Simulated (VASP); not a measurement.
# BP2 (Cmcm) in VASP: single point with PBE

Aim: the single point of BP2 with PBE.

All numbers are computed with VASP 6.6.1; they aren't measurements. Logs are shortened: lines on timing, memory, paths and dates and some standing lists are left out, and cuts for length are marked.

## (1) The cell of the first run

It takes space group Cmcm (No. 63, orthorhombic). The conventional cell has a = 3.039 Å, b = 7.209 Å, c = 6.668 Å, α = 90.00°, β = 90.00°, γ = 90.00°. B (site symmetry m2m) has 7 P at 2.04 to 2.31 Å within 2.7 Å. Within 2.7 Å of P (site symmetry m2m) lie 3 B at 2.04 to 2.24 Å and 2 P at 2.49 Å. Within 3.1 Å of P (site symmetry 2/m) lie 4 B at 2.31 Å and 8 P at 2.49 to 3.04 Å.

The cell was generated, and may not be a known phase.

## (2) Single point, PBE

The input, INCAR:

```
PREC = Accurate
ENCUT = 500
EDIFF = 1E-6
ISMEAR = 0
SIGMA = 0.2
LREAL = False
LASPH = True
NELM = 120
ALGO = Normal
ISIF = 2
LWAVE = False
LCHARG = False
GGA = PE
NBANDS = 22
GGA_COMPAT = False
```

The input, KPOINTS:

```
Automatic mesh
0
Gamma
  5 5 3
```

The input, POSCAR:

```
BP2
1.0
    1.5196906187     -3.6045132553      0.0000000000
    1.5196906187      3.6045132553      0.0000000000
    0.0000000000      0.0000000000      6.6683288775
B P
2 4
Direct
    0.4327956292      0.5672043708      0.2500000000
    0.5672043708      0.4327956292      0.7500000000
    0.7437758648      0.2562241352      0.2500000000
    0.2562241352      0.7437758648      0.7500000000
    0.0000000000      0.0000000000      0.0000000000
    0.0000000000      0.0000000000      0.5000000000
```

Potentials or basis: VASP PAW PBE potentials, release 64 (B, P).

Launch:

```bash
cat potpaw_PBE.64/B/POTCAR potpaw_PBE.64/P/POTCAR > POTCAR
mpirun -np 1 vasp_std > vasp.out
```

OUTCAR:

```text
PREC = Accurate
   ENCUT = 500
   EDIFF = 1E-6
   ISMEAR = 0
   LREAL = False
   LASPH = True
   NELM = 120
   ISIF = 2
   GGA = PE

 ion  position               nearest neighbor table
   1  0.433  0.567  0.250-   3 2.04   3 2.04   3 2.24   6 2.31   5 2.31   6 2.31   5 2.31
   2  0.567  0.433  0.750-   4 2.04   4 2.04   4 2.24   5 2.31   6 2.31   5 2.31   6 2.31
   3  0.744  0.256  0.250-   1 2.04   1 2.04   1 2.24   6 2.49   5 2.49   5 2.86   6 2.86   5 2.86
                             6 2.86
   4  0.256  0.744  0.750-   2 2.04   2 2.04   2 2.24   6 2.49   5 2.49   6 2.86   5 2.86   6 2.86
                             5 2.86
   5  0.000  0.000  0.000-   2 2.31   1 2.31   2 2.31   1 2.31   3 2.49   4 2.49   3 2.86   3 2.86
                             4 2.86   4 2.86
   6  0.000  0.000  0.500-   2 2.31   1 2.31   2 2.31   1 2.31   3 2.49   4 2.49   3 2.86   3 2.86
                             4 2.86   4 2.86

  LATTYP: Found a base centered orthorhombic cell.
 ALAT       =     3.0393812374
 B/A-ratio  =     2.3718730714
 C/A-ratio  =     2.1939757986

  Lattice vectors:

 A1 = (   1.5196906187,  -3.6045132553,   0.0000000000)
 A2 = (   1.5196906187,   3.6045132553,   0.0000000000)
 A3 = (   0.0000000000,   0.0000000000,   6.6683288775)

Analysis of symmetry for initial positions (statically):
=====================================================================
 Subroutine PRICEL returns:
 Original cell was already a primitive cell.

 Routine SETGRP: Setting up the symmetry group for a
 base centered orthorhombic supercell.

 Subroutine GETGRP returns: Found  8 space group operations
 (whereof  4 operations were pure point group operations)
 out of a pool of  8 trial point group operations.

The static configuration has the point symmetry C_2h.
 The point group associated with its full space group is D_2h.

Analysis of symmetry for dynamics (positions and initial velocities):
=====================================================================
 Subroutine PRICEL returns:
 Original cell was already a primitive cell.

 Routine SETGRP: Setting up the symmetry group for a
 base centered orthorhombic supercell.

 Subroutine GETGRP returns: Found  8 space group operations
 (whereof  4 operations were pure point group operations)
 out of a pool of  8 trial point group operations.

The dynamic configuration has the point symmetry C_2h.
 The point group associated with its full space group is D_2h.

 Subroutine INISYM returns: Found  8 space group operations
 (whereof  4 operations are pure point group operations),
 and found     1 'primitive' translations

----------------------------------------------------------------------------------------

                                     Primitive cell

  volume of cell :      73.0548

  direct lattice vectors                    reciprocal lattice vectors
     1.519690619 -3.604513255  0.000000000     0.329014336 -0.138714984  0.000000000
     1.519690619  3.604513255  0.000000000     0.329014336  0.138714984  0.000000000
     0.000000000  0.000000000  6.668328877     0.000000000  0.000000000  0.149962610

  length of vectors
     3.911773943  3.911773943  6.668328877     0.357060611  0.357060611  0.149962610

  position of ions in fractional coordinates (direct lattice)
     0.432795629  0.567204371  0.250000000
     0.567204371  0.432795629  0.750000000
     0.743775865  0.256224135  0.250000000
     0.256224135  0.743775865  0.750000000
     0.000000000  0.000000000  0.000000000
     0.000000000  0.000000000  0.500000000

  ion indices of the primitive-cell ions
   primitive index   ion index
                 1           1
                 2           2
                 3           3
                 4           4
                 5           5
                 6           6

----------------------------------------------------------------------------------------

 KPOINTS: Automatic mesh

Automatic generation of k-mesh.
 Grid dimensions read from file:
 generate k-points for:    5    5    3

 Generating k-lattice:

  Cartesian coordinates                     Fractional coordinates (reciprocal lattice)
     0.065802867 -0.027742997  0.000000000     0.200000000 -0.000000000  0.000000000
     0.065802867  0.027742997  0.000000000    -0.000000000  0.200000000  0.000000000
     0.000000000  0.000000000  0.049987537     0.000000000  0.000000000  0.333333333

  Length of vectors
     0.071412122  0.071412122  0.049987537

  Shift w.r.t. Gamma in fractional coordinates (k-lattice)
     0.000000000  0.000000000  0.000000000

 Subroutine IBZKPT returns following result:
 ===========================================

 Found     18 irreducible k-points:

 Following reciprocal coordinates:
            Coordinates               Weight
  0.000000  0.000000  0.000000      1.000000
  0.200000 -0.000000  0.000000      4.000000
  0.400000  0.000000  0.000000      4.000000
  0.200000  0.200000  0.000000      2.000000
  0.400000  0.200000  0.000000      4.000000
 -0.400000  0.200000  0.000000      4.000000
[... 10 lines left out ...]
  0.400000  0.400000  0.333333      4.000000
 -0.400000  0.400000  0.333333      4.000000
   k-points           NKPTS =     18   k-points in BZ     NKDIM =     18   number of bands    NBANDS=     22
   number of dos      NEDOS =    301   number of ions     NIONS =      6
   total plane-waves  NPLWV =  45000
   dimension x,y,z NGX =    30 NGY =   30 NGZ =   50
   dimension x,y,z NGXF=    60 NGYF=   60 NGZF=  100
   ions per type =               2   4
   NGX,Y,Z   is equivalent  to a cutoff of  12.75, 12.75, 12.47 a.u.
   NGXF,Y,Z  is equivalent  to a cutoff of  25.50, 25.50, 24.93 a.u.
 SYSTEM =  unknown system
   PREC   = accura    normal or accurate (medium, high low for compatibility)
   ISTART =      0    job   : 0-new  1-cont  2-samecut
   ICHARG =      2    charge: 1-file 2-atom 10-const
   ISPIN  =      1    spin polarized calculation?
   LNONCOLLINEAR =      F non collinear calculations
   LSORBIT =      F    spin-orbit coupling
   LASPH  =      T    aspherical Exc in radial PAW
   ENCUT  =  500.0 eV  36.75 Ry    6.06 a.u.   7.13  7.13 12.16*2*pi/ulx,y,z
   NELM   =    120;   NELMIN=  2; NELMDL= -5     # of ELM steps
   EDIFF  = 0.1E-05   stopping-criterion for ELM
   LREAL  =      F    real-space projection
   EDIFFG = 0.1E-04   stopping-criterion for IOM
   NSW    =      0    number of steps for IOM
   IBRION =     -1    ionic relax: 0-MD 1-quasi-New 2-CG
   NFREE  =      0    steps in history (QN), initial steepest desc. (CG)
   ISIF   =      2    stress and relaxation
   ISYM   =      2    0-nonsym 1-usesym 2-fastsym
   POTIM  = 0.5000    time-step for ionic-motion
   TEBEG  =    0.0;   TEEND  =   0.0 temperature during run
   PSTRESS=    0.0 pullay stress
   NELECT =      26.0000    total number of electrons
   NUPDOWN=      -1.0000    fix difference up-down
   EMIN   =  10.00;   EMAX   =-10.00  energy-range for DOS
   EFERMI =   0.00;   METHOD = LEGACY
   ISMEAR =     0;   SIGMA  =   0.20  broadening in eV -4-tet -1-fermi 0-gaus
   EFERMI_NEDOS =   21; number of points for ismear=-14 and -15
   IALGO  =     38    algorithm
   IMIX   =      4    mixing-type and parameters
     AMIX     =   0.40;   BMIX     =  1.00
     AMIX_MAG =   1.60;   BMIX_MAG =  1.00
  volume/ion in A,a.u.               =      12.18        82.17
  Fermi-wavevector in a.u.,A,eV,Ry     =   1.160156  2.192377 18.312920  1.345962
  Thomas-Fermi vector in A             =   2.296741
   LORBIT       =      0    0 simple, 1 ext, 2 COOP (PROOUT), +10 PAW based schemes
   GGA     = PE    functional components
   LHFCALC =     F    Hartree Fock is set to
   AEXX    =    0.0000 exact exchange contribution
   IVDW    =     0    specifies the selected vdW correction
   LEPSILON=     F    determine dielectric tensor
   LRPA    =     F    only Hartree local field effects (RPA)
 non-spin polarized calculation
 Gauss-broadening in eV      SIGMA  =   0.20
  energy-cutoff  :      500.00
  volume of cell :       73.05
 maximum number of plane-waves:      1871
 NGX is ok and might be reduce to    30
   NGX = 15   NGY = 15   NGZ = 25

 number of electron      25.9999998 magnetization

 Free energy of the ion-electron system (eV)
  ---------------------------------------------------
  ext. energy  EPLUGINS =         0.00000000
  ---------------------------------------------------
  free energy    TOTEN  =       -30.09672930 eV

  energy without entropy =      -30.04918339  energy(sigma->0) =      -30.07295634

 E-fermi :   9.1565     XC(G=0): -11.4481

 val. band max:        9.1477097166   @ k =   0.2000  -0.0000   0.0000
 cond. band min:       9.2793270715   @ k =  -0.4000   0.2000   0.3333
 fundamental gap:      0.1316173549
 Fermi energy:         9.1564772876

 k-point     1 :       0.0000    0.0000    0.0000
  band No.  band energies     occupation
      1      -7.4667      2.00000
      2      -5.1706      2.00000
      3      -3.7434      2.00000
      4       1.8067      2.00000
      5       2.8365      2.00000
      6       3.6030      2.00000
[... 14 lines left out ...]
     21      13.1433      0.00000
     22      14.4495      0.00000

 k-point     2 :       0.2000   -0.0000    0.0000
  band No.  band energies     occupation
      1      -6.8170      2.00000
      2      -4.5719      2.00000
      3      -3.0957      2.00000
      4       1.1195      2.00000
      5       2.8372      2.00000
      6       3.7389      2.00000
[... 14 lines left out ...]
     21      15.4335      0.00000
     22      15.8371      0.00000

 k-point     3 :       0.4000    0.0000    0.0000
  band No.  band energies     occupation
      1      -5.0057      2.00000
      2      -3.1337      2.00000
      3      -1.3395      2.00000
      4      -0.6563      2.00000
      5       0.4467      2.00000
      6       2.0019      2.00000
[... 14 lines left out ...]
     21      14.9260      0.00000
     22      15.7683      0.00000

 k-point     4 :       0.2000    0.2000    0.0000
  band No.  band energies     occupation
      1      -5.3491      2.00000
      2      -3.2886      2.00000
      3      -1.5872      2.00000
      4      -0.0294      2.00000
      5       1.2282      2.00000
      6       2.2814      2.00000
[... 14 lines left out ...]
     21      15.3940      0.00000
     22      17.1216      0.00000

 k-point     5 :       0.4000    0.2000    0.0000
  band No.  band energies     occupation
      1      -4.1533      2.00000
      2      -2.9691      2.00000
      3      -1.3615      2.00000
      4      -0.8522      2.00000
      5      -0.3681      2.00000
      6       0.9837      2.00000
[... 14 lines left out ...]
     21      15.5171      0.00000
     22      16.0603      0.00000

 k-point     6 :      -0.4000    0.2000    0.0000
  band No.  band energies     occupation
      1      -6.0452      2.00000
      2      -3.9864      2.00000
      3      -2.5450      2.00000
      4      -1.6275      2.00000
      5       0.5249      2.00000
      6       2.5899      2.00000
[... 14 lines left out ...]
     21      15.2372      0.00000
     22      15.6476      0.00000

 k-point     7 :      -0.2000    0.2000    0.0000
  band No.  band energies     occupation
      1      -7.0698      2.00000
      2      -4.8293      2.00000
      3      -3.4370      2.00000
      4      -0.8416      2.00000
      5       1.4996      2.00000
      6       3.3219      2.00000
[... 174 lines left out ...]
      6       0.3837      2.00000
[... 14 lines left out ...]
     21      15.6108      0.00000
     22      16.1642      0.00000

 k-point    15 :      -0.4000    0.2000    0.3333
  band No.  band energies     occupation
      1      -5.7377      2.00000
      2      -4.8649      2.00000
      3      -1.8266      2.00000
      4      -1.4235      2.00000
      5       0.6955      2.00000
      6       2.2981      2.00000
[... 14 lines left out ...]
     21      15.4646      0.00000
     22      15.9700      0.00000

 k-point    16 :      -0.2000    0.2000    0.3333
  band No.  band energies     occupation
      1      -6.7520      2.00000
      2      -5.8338      2.00000
      3      -2.0535      2.00000
      4      -0.8708      2.00000
      5       1.0432      2.00000
      6       1.9963      2.00000
[... 14 lines left out ...]
     21      13.8555      0.00000
     22      15.4593      0.00000

 k-point    17 :       0.4000    0.4000    0.3333
  band No.  band energies     occupation
      1      -4.6401      2.00000
      2      -4.2037      2.00000
      3      -2.9309      2.00000
      4      -2.8146      2.00000
      5       0.6671      2.00000
      6       2.1091      2.00000
[... 14 lines left out ...]
     21      15.5081      0.00000
     22      15.6936      0.00000

 k-point    18 :      -0.4000    0.4000    0.3333
  band No.  band energies     occupation
      1      -5.6405      2.00000
      2      -4.8547      2.00000
      3      -3.2248      2.00000
      4      -2.7227      2.00000
      5       0.0813      2.00000
      6       2.2484      2.00000
[... 14 lines left out ...]
     21      15.3464      0.00000
     22      15.6749      0.00000

------------------------ aborting loop because EDIFF is reached ----------------------------------------

  FORCE on cell =-STRESS in cart. coord.  units (eV):
  Direction    XX          YY          ZZ          XY          YZ          ZX
  --------------------------------------------------------------------------------------
  -------------------------------------------------------------------------------------
  Total       -0.0733116      0.0701341      0.0803671      0.0000000      0.0000000      0.0000000
  in kB       -1.6078095      1.5381218      1.7625451      0.0000000      0.0000000      0.0000000
  external PRESSURE =       0.5642858 kB  Pullay stress =       0.0000000 kB

 VOLUME and BASIS-vectors are now :
 -----------------------------------------------------------------------------
  energy-cutoff  :      500.00
  volume of cell :       73.05
      direct lattice vectors                 reciprocal lattice vectors
     1.519690619 -3.604513255  0.000000000     0.329014336 -0.138714984  0.000000000
     1.519690619  3.604513255  0.000000000     0.329014336  0.138714984  0.000000000
     0.000000000  0.000000000  6.668328877     0.000000000  0.000000000  0.149962610

 POSITION                                       TOTAL-FORCE (eV/Angst)
 -----------------------------------------------------------------------------------
      1.51969      0.48448      1.66708         0.000000      0.007910      0.000000
      1.51969     -0.48448      5.00125         0.000000     -0.007910     -0.000000
      1.51969     -1.75739      1.66708         0.000000     -0.014756     -0.000000
      1.51969      1.75739      5.00125         0.000000      0.014756      0.000000
      0.00000      0.00000      0.00000        -0.000000     -0.000000     -0.000000
      0.00000      0.00000      3.33416         0.000000      0.000000     -0.000000
 -----------------------------------------------------------------------------------
    total drift:                               -0.000000     -0.000000      0.000000

  FREE ENERGIE OF THE ION-ELECTRON SYSTEM (eV)
  ---------------------------------------------------
  free  energy   TOTEN  =       -30.0967292973 eV

  energy  without entropy=      -30.0491833871  energy(sigma->0) =      -30.07295634
```

It took 17 s on 1 thread of Intel Xeon 8481C, shared host; peak memory 0.19 GiB.

Results:

* Free energy: -30.0967 eV
* Pressure: 0.1 GPa
* Largest force: 0.015 eV/Å
* Band gap on the k mesh: zero (bands 13 and 14 overlap by 3.42 eV)

Forces in eV/Å, atoms in the order of the input:
```
B    0.000  0.008  0.000
B    0.000 -0.008  0.000
P    0.000 -0.015  0.000
P    0.000  0.015  0.000
P    0.000  0.000  0.000
P    0.000  0.000  0.000
```

Stress tensor (GPa, compression positive):
```
-0.16  0.00  0.00
 0.00  0.15  0.00
 0.00  0.00  0.18
```

Caveat: the k points lie up to 0.45 Å⁻¹ apart, too coarse for converged energies and pressures of a metal.

The gap in the log of VASP goes by the Fermi energy; the results here count the filled bands.